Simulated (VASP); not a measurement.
## WCl6: single point with r2SCAN+D4

WCl6, in a box:

```
CELL_PARAMETERS angstrom
14.00000 0.00000 0.00000
0.00000 14.00000 0.00000
0.00000 0.00000 14.00000
ATOMIC_POSITIONS crystal
W 0.50000 0.50000 0.50000
Cl 0.66378 0.50000 0.50000
Cl 0.33622 0.50000 0.50000
Cl 0.50000 0.66378 0.50000
Cl 0.50000 0.33622 0.50000
Cl 0.50000 0.50000 0.66378
Cl 0.50000 0.50000 0.33622
```

```
Program             : VASP 6.6.1
Task                : single point
Functional          : r2SCAN
Dispersion          : D4
Potentials or basis : VASP PAW PBE potentials, release 64 (W_sv, Cl)
Cutoff              : 440 eV
k mesh              : 1 × 1 × 1
Occupations         : gaussian, width 0.05 eV
Spin                : no spin polarisation
```

```json
{
 "Largest force": "0.004 eV/Å",
 "Gap between the frontier levels": "2.41 eV",
 "Dispersion energy per atom": "-0.017 eV"
}
```

Forces on the atoms (eV/Å):
```
W    0.000  0.000  0.000
Cl   0.004  0.000  0.000
Cl  -0.004  0.000  0.000
Cl   0.000  0.004  0.000
Cl   0.000 -0.004  0.000
Cl   0.000  0.000  0.004
Cl   0.000  0.000 -0.004
```

Levels at points of the mesh, in eV from the valence-band top:
```tsv
k point	band 25	band 26	band 27	band 28	band 29	band 30	band 31	band 32
(0.00, 0.00, 0.00)	-0.60	0.00	0.00	0.00	2.41	2.41	2.41	5.86
```

Wall time 11 min on 1 thread of Intel Xeon 8481C, with other jobs on the host, peak memory 1.8 GiB.

Caveat: the PAW data sets were made with another functional, which shifts forces and pressure a little; spin-orbit coupling is left out, which moves the levels of the heavy elements.
